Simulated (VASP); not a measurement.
# SbAs in VASP: notebook

SbAs is run at these levels: PBE+D3(BJ); tasks: single point.

All numbers are computed with VASP 6.6.1; they aren't measurements. Logs are shortened: lines on timing, memory, paths and dates and some standing lists are left out, and cuts for length are marked.

## Step 1: The cell of the first run

The cell holds a slab with vacuum, 2 atoms: a = 3.769 Å, b = 3.769 Å, c = 28.000 Å, α = 90.00°, β = 90.00°, γ = 120.00°.

## Step 2: Single point, PBE+D3(BJ)

The input, INCAR:

```
SYSTEM = SbAs
PREC     = Accurate       ! precision mode
ENCUT    = 400            ! plane-wave cutoff, eV
EDIFF    = 1E-6           ! SCF threshold, eV
ISMEAR   = 0              ! smearing method
SIGMA    = 0.02           ! smearing width, eV
LREAL    = .FALSE.        ! projectors in reciprocal space
LASPH    = .TRUE.         ! aspherical terms in the spheres
NELM     = 120            ! most SCF steps
ALGO     = Normal         ! electronic algorithm
ISIF     = 2              ! what is computed and relaxed
LWAVE    = .FALSE.        ! write WAVECAR
LCHARG   = .FALSE.        ! write CHGCAR
LDIPOL   = .TRUE.       
IDIPOL   = 3            
DIPOL    = 0.5 0.5 0.500
GGA      = PE             ! functional
IVDW     = 12             ! dispersion correction
NBANDS   = 12             ! bands
GGA_COMPAT= .FALSE.      
NELMDL   = -8
```

The input, KPOINTS:

```
Automatic mesh
0
G
  9 9 1
  0 0 0
```

The input, POSCAR:

```
SbAs
1.0
    3.7690000000      0.0000000000      0.0000000000
   -1.8845000000      3.2640497468      0.0000000000
    0.0000000000      0.0000000000     28.0000000000
As Sb
1 1
Direct
    0.3333333333      0.6666666667      0.5406964286
    0.6666666667      0.3333333333      0.4593035714
```

Potentials or basis: VASP PAW PBE potentials, release 64 (As, Sb).

Run with:

```
cat potpaw_PBE.64/As/POTCAR potpaw_PBE.64/Sb/POTCAR > POTCAR
mpirun -np 1 vasp_std > vasp.out
```

OUTCAR:

```text
SYSTEM = SbAs
   PREC = Accurate
   ENCUT = 400
   EDIFF = 1E-6
   ISMEAR = 0
   LREAL = .FALSE.
   LASPH = .TRUE.
   NELM = 120
   ISIF = 2
   GGA = PE
   IVDW = 12
   NELMDL = -8
 IVDW          = 12

 ion  position               nearest neighbor table
   1  0.333  0.667  0.541-   2 3.15   2 3.15   2 3.15
   2  0.667  0.333  0.459-   1 3.15   1 3.15   1 3.15

  LATTYP: Found a hexagonal cell.
 ALAT       =     3.7690000000
 C/A-ratio  =     7.4290262669

  Lattice vectors:

 A1 = (   3.7690000000,   0.0000000000,   0.0000000000)
 A2 = (  -1.8845000000,   3.2640497468,   0.0000000000)
 A3 = (   0.0000000000,   0.0000000000,  28.0000000000)

Analysis of symmetry for initial positions (statically):
=====================================================================
 Subroutine PRICEL returns:
 Original cell was already a primitive cell.

 Routine SETGRP: Setting up the symmetry group for a
 hexagonal supercell.

 Subroutine GETGRP returns: Found  6 space group operations
 (whereof  6 operations were pure point group operations)
 out of a pool of 24 trial point group operations.

The static configuration has the point symmetry C_3v.

Analysis of symmetry for dynamics (positions and initial velocities):
=====================================================================
 Subroutine PRICEL returns:
 Original cell was already a primitive cell.

 Routine SETGRP: Setting up the symmetry group for a
 hexagonal supercell.

 Subroutine GETGRP returns: Found  6 space group operations
 (whereof  6 operations were pure point group operations)
 out of a pool of 24 trial point group operations.

The dynamic configuration has the point symmetry C_3v.

 Subroutine INISYM returns: Found  6 space group operations
 (whereof  6 operations are pure point group operations),
 and found     1 'primitive' translations

----------------------------------------------------------------------------------------

                                     Primitive cell

  volume of cell :     344.4617

  direct lattice vectors                    reciprocal lattice vectors
     3.769000000  0.000000000  0.000000000     0.265322367  0.153183940  0.000000000
    -1.884500000  3.264049747  0.000000000     0.000000000  0.306367880  0.000000000
     0.000000000  0.000000000 28.000000000     0.000000000  0.000000000  0.035714286

  length of vectors
     3.769000000  3.769000000 28.000000000     0.306367880  0.306367880  0.035714286

  position of ions in fractional coordinates (direct lattice)
     0.333333333  0.666666667  0.540696429
     0.666666667  0.333333333  0.459303571

  ion indices of the primitive-cell ions
   primitive index   ion index
                 1           1
                 2           2

----------------------------------------------------------------------------------------

 KPOINTS: Automatic mesh

Automatic generation of k-mesh.
 Grid dimensions read from file:
 generate k-points for:    9    9    1

 Generating k-lattice:

  Cartesian coordinates                     Fractional coordinates (reciprocal lattice)
     0.029480263  0.017020438  0.000000000     0.111111111  0.000000000  0.000000000
     0.000000000  0.034040876  0.000000000     0.000000000  0.111111111  0.000000000
     0.000000000  0.000000000  0.035714286     0.000000000  0.000000000  1.000000000

  Length of vectors
     0.034040876  0.034040876  0.035714286

  Shift w.r.t. Gamma in fractional coordinates (k-lattice)
     0.000000000  0.000000000  0.000000000

 Subroutine IBZKPT returns following result:
 ===========================================

 Found     12 irreducible k-points:

 Following reciprocal coordinates:
            Coordinates               Weight
  0.000000  0.000000  0.000000      1.000000
  0.111111  0.000000  0.000000      6.000000
  0.222222  0.000000  0.000000      6.000000
  0.333333  0.000000  0.000000      6.000000
  0.444444  0.000000  0.000000      6.000000
  0.111111  0.111111  0.000000      6.000000
  0.222222  0.111111  0.000000     12.000000
  0.333333  0.111111  0.000000     12.000000
  0.444444  0.111111  0.000000      6.000000
  0.222222  0.222222  0.000000      6.000000
  0.333333  0.222222  0.000000     12.000000
  0.333333  0.333333  0.000000      2.000000
   k-points           NKPTS =     12   k-points in BZ     NKDIM =     12   number of bands    NBANDS=     12
   number of dos      NEDOS =    301   number of ions     NIONS =      2
   total plane-waves  NPLWV = 150528
   dimension x,y,z NGX =    28 NGY =   28 NGZ =  192
   dimension x,y,z NGXF=    56 NGYF=   56 NGZF=  384
   ions per type =               1   1
   NGX,Y,Z   is equivalent  to a cutoff of  12.35, 12.35, 11.40 a.u.
   NGXF,Y,Z  is equivalent  to a cutoff of  24.70, 24.70, 22.80 a.u.
 SYSTEM =  SbAs
   PREC   = accura    normal or accurate (medium, high low for compatibility)
   ISTART =      0    job   : 0-new  1-cont  2-samecut
   ICHARG =      2    charge: 1-file 2-atom 10-const
   ISPIN  =      1    spin polarized calculation?
   LNONCOLLINEAR =      F non collinear calculations
   LSORBIT =      F    spin-orbit coupling
   LASPH  =      T    aspherical Exc in radial PAW
   ENCUT  =  400.0 eV  29.40 Ry    5.42 a.u.   6.15  6.15 45.66*2*pi/ulx,y,z
   NELM   =    120;   NELMIN=  2; NELMDL= -8     # of ELM steps
   EDIFF  = 0.1E-05   stopping-criterion for ELM
   LREAL  =      F    real-space projection
   EDIFFG = 0.1E-04   stopping-criterion for IOM
   NSW    =      0    number of steps for IOM
   IBRION =     -1    ionic relax: 0-MD 1-quasi-New 2-CG
   NFREE  =      0    steps in history (QN), initial steepest desc. (CG)
   ISIF   =      2    stress and relaxation
   ISYM   =      2    0-nonsym 1-usesym 2-fastsym
   POTIM  = 0.5000    time-step for ionic-motion
   TEBEG  =    0.0;   TEEND  =   0.0 temperature during run
   PSTRESS=    0.0 pullay stress
   NELECT =      10.0000    total number of electrons
   NUPDOWN=      -1.0000    fix difference up-down
   EMIN   =  10.00;   EMAX   =-10.00  energy-range for DOS
   EFERMI =   0.00;   METHOD = LEGACY
   ISMEAR =     0;   SIGMA  =   0.02  broadening in eV -4-tet -1-fermi 0-gaus
   EFERMI_NEDOS =   21; number of points for ismear=-14 and -15
   IALGO  =     38    algorithm
   IMIX   =      4    mixing-type and parameters
     AMIX     =   0.40;   BMIX     =  1.00
     AMIX_MAG =   1.60;   BMIX_MAG =  1.00
  volume/ion in A,a.u.               =     172.23      1162.27
  Fermi-wavevector in a.u.,A,eV,Ry     =   0.503147  0.950809  3.444403  0.253156
  Thomas-Fermi vector in A             =   1.512520
   LORBIT       =      0    0 simple, 1 ext, 2 COOP (PROOUT), +10 PAW based schemes
   GGA     = PE    functional components
   LHFCALC =     F    Hartree Fock is set to
   AEXX    =    0.0000 exact exchange contribution
   IVDW    =    12    specifies the selected vdW correction
   LEPSILON=     F    determine dielectric tensor
   LRPA    =     F    only Hartree local field effects (RPA)
 non-spin polarized calculation
 Gauss-broadening in eV      SIGMA  =   0.02
  energy-cutoff  :      400.00
  volume of cell :      344.46
 maximum number of plane-waves:      6324
 NGX is ok and might be reduce to    28
   NGX = 13   NGY = 13   NGZ = 91

 dipolmoment           0.000000      0.000000     -0.000013 electrons x Angstroem

 number of electron      10.0000000 magnetization

 dipolmoment           0.000000      0.000000      0.036609 electrons x Angstroem

 Free energy of the ion-electron system (eV)
  ---------------------------------------------------
  ext. energy  EPLUGINS =         0.00000000
  ---------------------------------------------------
  free energy    TOTEN  =        -7.06968430 eV

  energy without entropy =       -7.06947707  energy(sigma->0) =       -7.06958068

 E-fermi :  -2.6519     XC(G=0):  -2.1286

 val. band max:       -2.6851623605   @ k =   0.3333   0.2222   0.0000
 cond. band min:      -2.6217831328   @ k =   0.4444   0.0000   0.0000
 fundamental gap:      0.0633792277
 Fermi energy:        -2.6519378095

 k-point     1 :       0.0000    0.0000    0.0000
  band No.  band energies     occupation
      1     -14.1659      2.00000
      2     -11.6018      2.00000
      3      -5.1582      2.00000
      4      -1.5290      0.00000
      5      -1.5290      0.00000
      6      -1.4703      0.00000
      7       0.2000      0.00000
      8       0.2000      0.00000
      9       0.9874      0.00000
     10       1.5550      0.00000
     11       1.6129      0.00000
     12       2.2007      0.00000

 k-point     2 :       0.1111    0.0000    0.0000
  band No.  band energies     occupation
      1     -14.0373      2.00000
      2     -11.5125      2.00000
      3      -5.0442      2.00000
      4      -2.7121      1.99998
      5      -1.7820      0.00000
      6      -1.0353      0.00000
      7      -0.5261      0.00000
      8       0.1421      0.00000
      9       1.1967      0.00000
     10       1.7348      0.00000
     11       1.7866      0.00000
     12       2.3795      0.00000

 k-point     3 :       0.2222    0.0000    0.0000
  band No.  band energies     occupation
      1     -13.6703      2.00000
      2     -11.2806      2.00000
      3      -4.7748      2.00000
      4      -4.2506      2.00000
      5      -2.2927      0.00000
      6      -2.0410      0.00000
      7      -0.6627      0.00000
      8      -0.0824      0.00000
      9       1.6606      0.00000
     10       2.1296      0.00000
     11       2.2630      0.00000
     12       2.7805      0.00000
[... 106 lines left out ...]
 k-point    11 :       0.3333    0.2222    0.0000
  band No.  band energies     occupation
      1     -12.4705      2.00000
      2     -10.8628      2.00000
      3      -5.8446      2.00000
      4      -5.1332      2.00000
      5      -4.6081      2.00000
      6      -2.6852      1.98119
      7      -1.7416      0.00000
      8      -0.8326      0.00000
      9       3.1927      0.00000
     10       3.8759      0.00000
     11       4.5737      0.00000
     12       4.8022      0.00000

 k-point    12 :       0.3333    0.3333    0.0000
  band No.  band energies     occupation
      1     -12.3217      2.00000
      2     -10.8381      2.00000
      3      -5.6696      2.00000
      4      -5.3127      2.00000
      5      -4.9333      2.00000
      6      -3.1074      2.00000
      7      -1.5678      0.00000
      8      -0.9949      0.00000
      9       3.2501      0.00000
     10       4.3174      0.00000
     11       4.9297      0.00000
     12       5.1766      0.00000

------------------------ aborting loop because EDIFF is reached ----------------------------------------

 vacuum level on the upper side and lower side of the slab       (xc-potential included)         0.257        -0.270

 Edisp (eV)   -0.45158

 E8    (eV) :    -0.2154

  FORCE on cell =-STRESS in cart. coord.  units (eV):
  Direction    XX          YY          ZZ          XY          YZ          ZX
  --------------------------------------------------------------------------------------
  -------------------------------------------------------------------------------------
  Total      -3.41932    -3.41932    -5.62534     0.00000    -0.00000     0.00000
  in kB     -15.90413   -15.90413   -26.16487     0.00000    -0.00000     0.00000
  external pressure =      -19.32 kB  Pullay stress =        0.00 kB

 VOLUME and BASIS-vectors are now :
 -----------------------------------------------------------------------------
  energy-cutoff  :      400.00
  volume of cell :      344.46
      direct lattice vectors                 reciprocal lattice vectors
     3.769000000  0.000000000  0.000000000     0.265322367  0.153183940  0.000000000
    -1.884500000  3.264049747  0.000000000     0.000000000  0.306367880  0.000000000
     0.000000000  0.000000000 28.000000000     0.000000000  0.000000000  0.035714286

 POSITION                                       TOTAL-FORCE (eV/Angst)
 -----------------------------------------------------------------------------------
     -0.00000      2.17603     15.13950         0.000000      0.000000     -2.466017
      1.88450      1.08802     12.86050        -0.000000      0.000000      2.466017
 -----------------------------------------------------------------------------------
    total drift:                                0.000000     -0.000000      0.000104

  FREE ENERGIE OF THE ION-ELECTRON SYSTEM (eV)
  ---------------------------------------------------
  free  energy   TOTEN  =        -7.5212635068 eV

  energy  without entropy=       -7.5210562746  energy(sigma->0) =       -7.52115989

 vacuum level on the upper side and lower side of the slab         1.820         1.281
```

Wall time 73 s (1 thread of Intel Xeon 8481C, shared host); peak memory 0.39 GiB.

What came out:

```
Free energy                : -7.5213 eV
Largest force              : 2.466 eV/Å
Band gap on the k mesh     : zero (bands 5 and 6 overlap by 1.58 eV)
Dispersion energy per atom : -0.226 eV
```

Forces in eV/Å, atoms in the order of the input:
```
As   0.000  0.000 -2.466
Sb   0.000  0.000  2.466
```

Caveat: spin-orbit coupling is left out, which moves the levels of the heavy elements.

## Step 3: Single point, PBE+D3(BJ)

This run uses another cell than the first one.

The input, INCAR:

```
PREC = Accurate ; ENCUT = 400
EDIFF = 1E-6 ; ISMEAR = 0
SIGMA = 0.02 ; LREAL = False
LASPH = True ; NELM = 120
ALGO = Normal ; ISIF = 2
LWAVE = False ; LCHARG = True
LDIPOL = True ; IDIPOL = 3
DIPOL = 0.5 0.5 0.500 ; GGA = PE
IVDW = 12 ; LELF = True
LVHAR = True ; LVACPOTAV = True
NBANDS = 12 ; GGA_COMPAT = False
NELMDL = -8
```

The input, KPOINTS:

```
Automatic mesh
0
Gamma
  9 9 1
```

The input, POSCAR:

```
SbAs
1.0
    3.6460000000      0.0000000000      0.0000000000
   -1.8230000000      3.1575286222      0.0000000000
    0.0000000000      0.0000000000     28.0000000000
As Sb
1 1
Direct
    0.3333333333      0.6666666667      0.5116250000
    0.6666666667      0.3333333333      0.4883750000
```

Potentials or basis: VASP PAW PBE potentials, release 64 (As, Sb).

Run with:

```
cat potpaw_PBE.64/As/POTCAR potpaw_PBE.64/Sb/POTCAR > POTCAR
mpirun -np 1 vasp_std > vasp.out
```

OUTCAR:

```text
PREC = Accurate
   ENCUT = 400
   EDIFF = 1E-6
   ISMEAR = 0
   LREAL = False
   LASPH = True
   NELM = 120
   ISIF = 2
   GGA = PE
   IVDW = 12
   NELMDL = -8
 IVDW          = 12

 ion  position               nearest neighbor table
   1  0.333  0.667  0.512-   2 2.20   2 2.20   2 2.20
   2  0.667  0.333  0.488-   1 2.20   1 2.20   1 2.20

  LATTYP: Found a hexagonal cell.
 ALAT       =     3.6460000000
 C/A-ratio  =     7.6796489303

  Lattice vectors:

 A1 = (   3.6460000000,   0.0000000000,   0.0000000000)
 A2 = (  -1.8230000000,   3.1575286222,   0.0000000000)
 A3 = (   0.0000000000,   0.0000000000,  28.0000000000)

Analysis of symmetry for initial positions (statically):
=====================================================================
 Subroutine PRICEL returns:
 Original cell was already a primitive cell.

 Routine SETGRP: Setting up the symmetry group for a
 hexagonal supercell.

 Subroutine GETGRP returns: Found  6 space group operations
 (whereof  6 operations were pure point group operations)
 out of a pool of 24 trial point group operations.

The static configuration has the point symmetry C_3v.

Analysis of symmetry for dynamics (positions and initial velocities):
[... 169 lines left out ...]
      8      -0.4952      0.00000
      9       1.1719      0.00000
     10       1.6440      0.00000
     11       1.9472      0.00000
     12       2.1047      0.00000
[... 151 lines left out ...]
 k-point    12 :       0.3333    0.3333    0.0000
  band No.  band energies     occupation
      1     -15.7678      2.00000
      2     -14.3316      2.00000
      3     -10.5691      2.00000
      4      -5.2012      2.00000
      5      -4.3644      2.00000
      6       0.1685      0.00000
      7       2.4763      0.00000
      8       3.3666      0.00000
      9       3.5324      0.00000
     10       4.1278      0.00000
     11       4.1657      0.00000
     12       5.2357      0.00000

------------------------ aborting loop because EDIFF is reached ----------------------------------------

 Edisp (eV)   -0.51675

 E8    (eV) :    -0.2467

  FORCE on cell =-STRESS in cart. coord.  units (eV):
  Direction    XX          YY          ZZ          XY          YZ          ZX
  --------------------------------------------------------------------------------------
  -------------------------------------------------------------------------------------
  Total      23.66609    23.66609     5.26404     0.00000    -0.00000     0.00000
  in kB     117.62918   117.62918    26.16424     0.00000    -0.00000     0.00000
  external pressure =       87.14 kB  Pullay stress =        0.00 kB

 VOLUME and BASIS-vectors are now :
 -----------------------------------------------------------------------------
  energy-cutoff  :      400.00
  volume of cell :      322.35
      direct lattice vectors                 reciprocal lattice vectors
     3.646000000  0.000000000  0.000000000     0.274273176  0.158351692  0.000000000
    -1.823000000  3.157528622  0.000000000     0.000000000  0.316703384  0.000000000
     0.000000000  0.000000000 28.000000000     0.000000000  0.000000000  0.035714286

 POSITION                                       TOTAL-FORCE (eV/Angst)
 -----------------------------------------------------------------------------------
     -0.00000      2.10502     14.32550        -0.000000     -0.000000      8.098801
      1.82300      1.05251     13.67450         0.000000      0.000000     -8.098801
 -----------------------------------------------------------------------------------
    total drift:                                0.000000      0.000000     -0.000335

  FREE ENERGIE OF THE ION-ELECTRON SYSTEM (eV)
  ---------------------------------------------------
  free  energy   TOTEN  =        -3.7590699392 eV

  energy  without entropy=       -3.7571233586  energy(sigma->0) =       -3.75809665

 vacuum level on the upper side and lower side of the slab         1.685         1.766
```

stdout:

```text
POSCAR found type information on POSCAR AsSb
 POSCAR found :  2 types and       2 ions
 scaLAPACK will be used
 LDA part: xc-table for (Slater+PW92), standard interpolation
 POSCAR, INCAR and KPOINTS ok, starting setup
 FFT: planning ... GRIDC
 FFT: planning ... GRID_SOFT
 FFT: planning ... GRID
 WAVECAR not read
 entering main loop
 -----------------------------------------------------------------------------
|                                                                             |
|           W    W    AA    RRRRR   N    N  II  N    N   GGGG   !!!           |
|           W    W   A  A   R    R  NN   N  II  NN   N  G    G  !!!           |
|           W    W  A    A  R    R  N N  N  II  N N  N  G       !!!           |
|           W WW W  AAAAAA  RRRRR   N  N N  II  N  N N  G  GGG   !            |
|           WW  WW  A    A  R   R   N   NN  II  N   NN  G    G                |
|           W    W  A    A  R    R  N    N  II  N    N   GGGG   !!!           |
|                                                                             |
|     Did not find any points to average over, which means that no vacuum     |
|     field-free region was found. Please increase the size of  your cell     |
|     in the dimension of the dipole correction to obtain accurate            |
|     workfunction values.                                                    |
|                                                                             |
 -----------------------------------------------------------------------------
```

It took 65 s on 1 thread of Intel Xeon 8481C, shared host; peak memory 0.32 GiB.

Results:

```yaml
Free_energy: -3.7591 eV
Largest_force: 8.099 eV/Å
Band_gap_on_the_k_mesh: zero (bands 5 and 6 overlap by 1.10 eV)
Dispersion_energy_per_atom: -0.258 eV
```

Forces on the atoms (eV/Å):
```
As   0.000  0.000  8.099
Sb   0.000  0.000 -8.099
```

Caveat: spin-orbit coupling is left out, which moves the levels of the heavy elements.

(Part 1 of 2 ends here.)

The gap in the log of VASP goes by the Fermi energy; the results here count the filled bands.